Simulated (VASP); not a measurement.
Wanted: the native input for a VASP 6.6.1 run.

| Item | Value |
| --- | --- |
| Task | single point |
| Functional | PBE |
| Dispersion | D3(BJ) |
| Potentials or basis | VASP PAW PBE potentials, release 64 (Ba_sv, Ti_sv, O_h) |
| Cutoff | 1340 eV |
| k mesh | 8 × 8 × 8 |
| Occupations | gaussian, width 0.02 eV |
| Spin | no spin polarisation |
| Dipole correction | no |
| Further INCAR settings | ALGO = Normal; EDIFF = 1e-06; NBANDS = 28 |

The structure of BaTiO3 lies in POSCAR:

```
BaTiO3
1.0
    3.9922690147      0.0000000000      0.0000000000
    0.0000000000      3.9922690147      0.0000000000
    0.0000000000      0.0000000000      3.9922690147
Ba Ti O
1 1 3
Direct
    0.0000000000      0.0000000000      0.0000000000
    0.5000000000      0.5000000000      0.5000000000
    0.5000000000      0.5000000000      0.0000000000
    0.0000000000      0.5000000000      0.5000000000
    0.5000000000      0.0000000000      0.5000000000
```

One way to write it, as run:

INCAR

```
  ALGO = Normal
  EDIFF = 1E-6
  ENCUT = 1340
  GGA = PE
  GGA_COMPAT = F
  ISIF = 2
  ISMEAR = 0
  IVDW = 12
  LASPH = T
  LCHARG = F
  LREAL = F
  LWAVE = F
  NBANDS = 28
  NELM = 120
  PREC = Accurate
  SIGMA = 0.02
```

KPOINTS

```
k-points
0
Gamma
  8 8 8
```

Potentials or basis: VASP PAW PBE potentials, release 64 (Ba_sv, Ti_sv, O_h).

The run is started by

```sh
$ cat potpaw_PBE.64/Ba_sv/POTCAR potpaw_PBE.64/Ti_sv/POTCAR potpaw_PBE.64/O_h/POTCAR > POTCAR
$ mpirun -np 1 vasp_std > vasp.out
```

Results of the run:

```yaml
Pressure: 1.7 GPa
Band_gap_on_the_k_mesh: 1.77 eV (least direct gap 1.90 eV)
Dispersion_energy_per_atom: -0.267 eV
```

Caveat: spin-orbit coupling is left out, which moves the levels of the heavy elements.

It took 3.3 min on 1 thread of Intel(R) Xeon(R) Platinum 8375C CPU @ 2.90GHz (Ice Lake), on a shared host, peak memory 0.51 GiB.
